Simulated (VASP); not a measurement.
# MgC3 (Pm-3m) in VASP: further runs, part 2 of 2

VASP 6.6.1.

**5. Single point, PBE**

Contents of INCAR:

```
SYSTEM = MgC3
PREC = Accurate ; ENCUT = 520
EDIFF = 1E-6 ; ISMEAR = 0
SIGMA = 0.1 ; LREAL = .FALSE.
LASPH = .TRUE. ; NELM = 100
ALGO = Normal ; ISIF = 2
LWAVE = .FALSE. ; LCHARG = .TRUE.
GGA = PE ; LELF = .TRUE.
LVHAR = .TRUE. ; NBANDS = 15
```

Contents of KPOINTS:

```
Automatic mesh
0
G
  14 14 14
  0 0 0
```

Contents of POSCAR:

```
MgC3
1.0
    3.2665021629      0.0000000000      0.0000000000
    0.0000000000      3.2665021629      0.0000000000
    0.0000000000      0.0000000000      3.2665021629
Mg C
1 3
Direct
    0.0000000000      0.0000000000      0.0000000000
    0.0000000000      0.5000000000      0.5000000000
    0.5000000000      0.0000000000      0.5000000000
    0.5000000000      0.5000000000      0.0000000000
```

Potentials or basis: VASP PAW PBE potentials, release 64 (Mg, C).

Run with:

```sh
$ cat potpaw_PBE.64/Mg/POTCAR potpaw_PBE.64/C/POTCAR > POTCAR
$ mpirun -np 1 vasp_std > vasp.out
```

OUTCAR:

```text
SYSTEM = MgC3
   PREC = Accurate
   ENCUT = 520
   EDIFF = 1E-6
   ISMEAR = 0
   LREAL = .FALSE.
   LASPH = .TRUE.
   NELM = 100
   ISIF = 2
   GGA = PE

 ion  position               nearest neighbor table
   1  0.000  0.000  0.000-   2 2.31   3 2.31   4 2.31   2 2.31   3 2.31   2 2.31   4 2.31   2 2.31
                             3 2.31   4 2.31   3 2.31   4 2.31
   2  0.000  0.500  0.500-   1 2.31   1 2.31   1 2.31   1 2.31
   3  0.500  0.000  0.500-   1 2.31   1 2.31   1 2.31   1 2.31
   4  0.500  0.500  0.000-   1 2.31   1 2.31   1 2.31   1 2.31

  LATTYP: Found a simple cubic cell.
 ALAT       =     3.2665021629

  Lattice vectors:

 A1 = (   3.2665021629,   0.0000000000,   0.0000000000)
 A2 = (   0.0000000000,   3.2665021629,   0.0000000000)
 A3 = (   0.0000000000,   0.0000000000,   3.2665021629)

Analysis of symmetry for initial positions (statically):
=====================================================================
 Subroutine PRICEL returns:
 Original cell was already a primitive cell.

 Routine SETGRP: Setting up the symmetry group for a
 simple cubic supercell.

 Subroutine GETGRP returns: Found 48 space group operations
 (whereof 48 operations were pure point group operations)
 out of a pool of 48 trial point group operations.

The static configuration has the point symmetry O_h .

Analysis of symmetry for dynamics (positions and initial velocities):
=====================================================================
 Subroutine PRICEL returns:
 Original cell was already a primitive cell.

 Routine SETGRP: Setting up the symmetry group for a
 simple cubic supercell.

 Subroutine GETGRP returns: Found 48 space group operations
 (whereof 48 operations were pure point group operations)
 out of a pool of 48 trial point group operations.

The dynamic configuration has the point symmetry O_h .

 Subroutine INISYM returns: Found 48 space group operations
 (whereof 48 operations are pure point group operations),
 and found     1 'primitive' translations

----------------------------------------------------------------------------------------

                                     Primitive cell

  volume of cell :      34.8537

  direct lattice vectors                    reciprocal lattice vectors
     3.266502163  0.000000000  0.000000000     0.306137866  0.000000000  0.000000000
     0.000000000  3.266502163  0.000000000     0.000000000  0.306137866  0.000000000
     0.000000000  0.000000000  3.266502163     0.000000000  0.000000000  0.306137866

  length of vectors
     3.266502163  3.266502163  3.266502163     0.306137866  0.306137866  0.306137866

  position of ions in fractional coordinates (direct lattice)
     0.000000000  0.000000000  0.000000000
     0.000000000  0.500000000  0.500000000
     0.500000000  0.000000000  0.500000000
     0.500000000  0.500000000  0.000000000

  ion indices of the primitive-cell ions
   primitive index   ion index
                 1           1
                 2           2
                 3           3
                 4           4

----------------------------------------------------------------------------------------

 KPOINTS: Automatic mesh

Automatic generation of k-mesh.
 Grid dimensions read from file:
[... 49 lines left out ...]
   total plane-waves  NPLWV =  13824
   dimension x,y,z NGX =    24 NGY =   24 NGZ =   24
   dimension x,y,z NGXF=    48 NGYF=   48 NGZF=   48
   ions per type =               1   3
   NGX,Y,Z   is equivalent  to a cutoff of  12.21, 12.21, 12.21 a.u.
   NGXF,Y,Z  is equivalent  to a cutoff of  24.43, 24.43, 24.43 a.u.
 SYSTEM =  MgC3
   PREC   = accura    normal or accurate (medium, high low for compatibility)
   ISTART =      0    job   : 0-new  1-cont  2-samecut
   ICHARG =      2    charge: 1-file 2-atom 10-const
   ISPIN  =      1    spin polarized calculation?
   LNONCOLLINEAR =      F non collinear calculations
   LSORBIT =      F    spin-orbit coupling
   LASPH  =      T    aspherical Exc in radial PAW
   ENCUT  =  520.0 eV  38.22 Ry    6.18 a.u.   6.07  6.07  6.07*2*pi/ulx,y,z
   NELM   =    100;   NELMIN=  2; NELMDL= -5     # of ELM steps
   EDIFF  = 0.1E-05   stopping-criterion for ELM
   LREAL  =      F    real-space projection
   EDIFFG = 0.1E-04   stopping-criterion for IOM
   NSW    =      0    number of steps for IOM
   IBRION =     -1    ionic relax: 0-MD 1-quasi-New 2-CG
   NFREE  =      0    steps in history (QN), initial steepest desc. (CG)
   ISIF   =      2    stress and relaxation
   ISYM   =      2    0-nonsym 1-usesym 2-fastsym
   POTIM  = 0.5000    time-step for ionic-motion
   TEBEG  =    0.0;   TEEND  =   0.0 temperature during run
   PSTRESS=    0.0 pullay stress
   NELECT =      14.0000    total number of electrons
   NUPDOWN=      -1.0000    fix difference up-down
   EMIN   =  10.00;   EMAX   =-10.00  energy-range for DOS
   EFERMI =   0.00;   METHOD = LEGACY
   ISMEAR =     0;   SIGMA  =   0.10  broadening in eV -4-tet -1-fermi 0-gaus
   EFERMI_NEDOS =   21; number of points for ismear=-14 and -15
   IALGO  =     38    algorithm
   IMIX   =      4    mixing-type and parameters
     AMIX     =   0.40;   BMIX     =  1.00
     AMIX_MAG =   1.60;   BMIX_MAG =  1.00
  volume/ion in A,a.u.               =       8.71        58.80
  Fermi-wavevector in a.u.,A,eV,Ry     =   1.207910  2.282619 19.851532  1.459046
  Thomas-Fermi vector in A             =   2.343534
   LORBIT       =      0    0 simple, 1 ext, 2 COOP (PROOUT), +10 PAW based schemes
   GGA     = PE    functional components
   LHFCALC =     F    Hartree Fock is set to
   AEXX    =    0.0000 exact exchange contribution
   IVDW    =     0    specifies the selected vdW correction
   LEPSILON=     F    determine dielectric tensor
   LRPA    =     F    only Hartree local field effects (RPA)
 non-spin polarized calculation
 Gauss-broadening in eV      SIGMA  =   0.10
  energy-cutoff  :      520.00
  volume of cell :       34.85
 maximum number of plane-waves:       968
   NGX = 13   NGY = 13   NGZ = 13

 number of electron      14.0000000 magnetization

 Free energy of the ion-electron system (eV)
  ---------------------------------------------------
  ext. energy  EPLUGINS =         0.00000000
  ---------------------------------------------------
  free energy    TOTEN  =       -18.41904682 eV

  energy without entropy =      -18.41453926  energy(sigma->0) =      -18.41679304

 E-fermi :   6.3141     XC(G=0): -11.7987

 val. band max:        6.3091638910   @ k =   0.2857   0.2143   0.2143
 cond. band min:       6.3458830739   @ k =   0.3571   0.0714   0.0714
 fundamental gap:      0.0367191829
 Fermi energy:         6.3141273348

 k-point     1 :       0.0000    0.0000    0.0000
  band No.  band energies     occupation
      1      -9.5999      2.00000
      2       0.1214      2.00000
      3       0.1214      2.00000
      4       1.5757      2.00000
      5       1.5757      2.00000
      6       1.5757      2.00000
      7       8.0363      0.00000
      8       8.0363      0.00000
      9       8.0363      0.00000
     10      11.0642      0.00000
     11      11.0642      0.00000
     12      11.0642      0.00000
     13      11.7000      0.00000
     14      18.1469      0.00000
[... 401 lines left out ...]
      2      -4.2934      2.00000
      3      -1.4344      2.00000
      4       2.6784      2.00000
      5       3.1843      2.00000
      6       3.9909      2.00000
      7       6.1390      1.98674
      8       6.4856      0.01533
      9       8.0969      0.00000
     10       8.9409      0.00000
     11       9.1771      0.00000
     12      10.7229      0.00000
     13      16.3578      0.00000
     14      18.8469      0.00000
     15      19.2142      0.00000

 [... further k-points ...]

------------------------ aborting loop because EDIFF is reached ----------------------------------------

  FORCE on cell =-STRESS in cart. coord.  units (eV):
  Direction    XX          YY          ZZ          XY          YZ          ZX
  --------------------------------------------------------------------------------------
  -------------------------------------------------------------------------------------
  Total       -0.0563352     -0.0563352     -0.0563352      0.0000000     -0.0000000     -0.0000000
  in kB       -2.5896523     -2.5896523     -2.5896523      0.0000000     -0.0000000     -0.0000000
  external PRESSURE =      -2.5896523 kB  Pullay stress =       0.0000000 kB

 VOLUME and BASIS-vectors are now :
 -----------------------------------------------------------------------------
  energy-cutoff  :      520.00
  volume of cell :       34.85
      direct lattice vectors                 reciprocal lattice vectors
     3.266502163  0.000000000  0.000000000     0.306137866  0.000000000  0.000000000
     0.000000000  3.266502163  0.000000000     0.000000000  0.306137866  0.000000000
     0.000000000  0.000000000  3.266502163     0.000000000  0.000000000  0.306137866

 POSITION                                       TOTAL-FORCE (eV/Angst)
 -----------------------------------------------------------------------------------
      0.00000      0.00000      0.00000         0.000000      0.000000      0.000000
      0.00000      1.63325      1.63325         0.000000      0.000000      0.000000
      1.63325      0.00000      1.63325         0.000000      0.000000      0.000000
      1.63325      1.63325      0.00000         0.000000      0.000000      0.000000
 -----------------------------------------------------------------------------------
    total drift:                                0.000000     -0.000000     -0.000000

  FREE ENERGIE OF THE ION-ELECTRON SYSTEM (eV)
  ---------------------------------------------------
  free  energy   TOTEN  =       -18.4190468194 eV

  energy  without entropy=      -18.4145392627  energy(sigma->0) =      -18.41679304
```

OSZICAR:

```text
N       E                     dE             d eps       ncg     rms          rms(c)
DAV:   1     0.187604086754E+02    0.18760E+02   -0.66721E+03  3896   0.831E+02
DAV:   2    -0.171886354613E+02   -0.35949E+02   -0.32232E+02  4756   0.135E+02
DAV:   3    -0.185391829544E+02   -0.13505E+01   -0.13397E+01  4321   0.233E+01
DAV:   4    -0.185454015682E+02   -0.62186E-02   -0.62174E-02  4881   0.189E+00
DAV:   5    -0.185454345000E+02   -0.32932E-04   -0.32931E-04  4300   0.134E-01    0.252E+00
DAV:   6    -0.184575404534E+02    0.87894E-01   -0.48193E-02  4286   0.120E+00    0.150E+00
DAV:   7    -0.184201645343E+02    0.37376E-01   -0.59133E-02  4202   0.139E+00    0.263E-01
DAV:   8    -0.184190574307E+02    0.11071E-02   -0.20487E-03  4692   0.283E-01    0.353E-02
DAV:   9    -0.184190470212E+02    0.10409E-04   -0.45230E-05  4629   0.474E-02    0.142E-02
DAV:  10    -0.184190468194E+02    0.20181E-06   -0.34602E-06  4895   0.122E-02
   1 F= -.18419047E+02 E0= -.18416793E+02  d E =-.450756E-02
```

stdout:

```text
POSCAR found type information on POSCAR MgC
 POSCAR found :  2 types and       4 ions
 scaLAPACK will be used
 LDA part: xc-table for (Slater+PW92), standard interpolation
 POSCAR, INCAR and KPOINTS ok, starting setup
 FFT: planning ... GRIDC
 FFT: planning ... GRID_SOFT
 FFT: planning ... GRID
 WAVECAR not read
 entering main loop
```

It took 31 s on 1 thread of Intel Xeon 8481C, shared host; peak memory 0.18 GiB.

Results:

```yaml
Free_energy: -18.4190 eV
Pressure: -0.3 GPa
Band_gap_on_the_k_mesh: zero (bands 7 and 8 overlap by 2.60 eV)
```

**6. Relaxation of cell and atoms, PBE**

This run uses another cell than the first one, of 10.11 Å³/atom.

Contents of INCAR:

```
SYSTEM = MgC3
  PREC = Accurate
  ENCUT = 600
  EDIFF = 1E-6
  ISMEAR = 0
  SIGMA = 0.1
  LREAL = .FALSE.
  LASPH = .TRUE.
  NELM = 80
  ALGO = Normal
  ISIF = 3
  LWAVE = .FALSE.
  LCHARG = .FALSE.
  GGA = PE
  IBRION = 2
  NSW = 90
  EDIFFG = -0.04
```

Contents of KPOINTS:

```
regular mesh
0
G
  6 6 6
  0 0 0
```

Contents of POSCAR:

```
MgC3
1.0
    3.4320114133      0.0000000000      0.0000000000
    0.0000000000      3.4320114133      0.0000000000
    0.0000000000      0.0000000000      3.4320114133
Mg C
1 3
Direct
    0.0000000000      0.0000000000      0.0000000000
    0.0000000000      0.5000000000      0.5000000000
    0.5000000000      0.0000000000      0.5000000000
    0.5000000000      0.5000000000      0.0000000000
```

Potentials or basis: VASP PAW PBE potentials, release 64 (Mg, C).

Run with:

```sh
$ cat potpaw_PBE.64/Mg/POTCAR potpaw_PBE.64/C/POTCAR > POTCAR
$ mpirun -np 1 vasp_std > vasp.out
```

It took 21 s on 1 thread of Intel Xeon Platinum 8259CL at 2.50GHz (Skylake/Cascade Lake), shared host; peak memory 0.16 GiB.

Results (log left out):

| Item | Value |
| --- | --- |
| Free energy | -18.3324 eV |
| Relaxed volume | 8.69 Å³/atom |
| Relaxed cell | a = 3.263 Å, b = 3.263 Å, c = 3.263 Å, α = 90.00°, β = 90.00°, γ = 90.00° |
| Space group after relaxing (to 0.1 Å) | Pm-3m (No. 221) |
| Energy gained by relaxing | 73.7 meV/atom |
| Ionic steps | 3 |
| Pressure after relaxing | -0.3 GPa |
| Band gap on the k mesh | zero (bands 7 and 8 overlap by 2.61 eV) |

Step by step:
```csv
step,energy change (eV),largest force (eV/Å),pressure (GPa),volume (Å³)
1,0.0000,0.0000,-14.64,40.42
2,-0.2914,0.0000,-1.94,35.26
3,-0.2950,0.0000,-0.29,34.74
```

Final structure:
```xyz
4
Lattice="3.2631 0.0000 0.0000 0.0000 3.2631 0.0000 0.0000 0.0000 3.2631" Properties=species:S:1:pos:R:3 pbc="T T T"
Mg    0.0000    0.0000    0.0000
C     0.0000    1.6315    1.6315
C     1.6315    0.0000    1.6315
C     1.6315    1.6315    0.0000
```

Levels at points of the mesh, in eV from the Fermi level:
| k point | band 3 | band 4 | band 5 | band 6 | band 7 | band 8 | band 9 | band 10 | band 11 |
| --- | --- | --- | --- | --- | --- | --- | --- | --- | --- |
| (0.00, 0.00, 0.00) | -6.08 | -4.64 | -4.64 | -4.64 | 1.84 | 1.84 | 1.84 | 4.88 | 4.88 |
| (0.50, 0.00, 0.00) | -5.17 | -2.98 | -2.98 | -0.85 | -0.85 | -0.78 | 0.68 | 1.35 | 4.11 |
| (0.50, 0.50, 0.00) | -10.64 | -6.78 | -0.62 | -0.55 | -0.55 | 0.00 | 0.61 | 0.61 | 5.09 |
| (0.50, 0.50, 0.50) | -9.22 | -7.06 | -5.95 | -5.95 | -5.95 | 4.04 | 5.30 | 5.30 | 5.30 |

**7. Summary**

| task | cell | k mesh | cutoff (eV) | gap on the mesh (eV) | pressure (GPa) | relaxed volume (Å³/atom) |
| --- | --- | --- | --- | --- | --- | --- |
| single point | a = 3.267 Å, 4 atoms | 6 × 6 × 6 | 520 | none | -0.5 | - |
| single point | a = 3.432 Å, 4 atoms | 6 × 6 × 6 | 520 | none | -14.6 | - |
| relaxation of cell and atoms | relaxed from a = 3.267 Å, 4 atoms | 14 × 14 × 14 | 600 | none | 0.0 | 8.69 |
| single point | a = 3.267 Å, 4 atoms | 14 × 14 × 14 | 520 | none | -0.3 | - |
| relaxation of cell and atoms | relaxed from a = 3.432 Å, 4 atoms | 6 × 6 × 6 | 600 | none | -0.3 | 8.69 |

Alike in all rows: level PBE; potentials or basis VASP PAW PBE potentials, release 64 (Mg, C); no spin polarisation; smearing gaussian 0.1 eV.

Caveats: the cell stands under tension (at least some runs).

Absolute energies hang on the potentials; compare differences alone.

The gap in the log of VASP goes by the Fermi energy; the results here count the filled bands.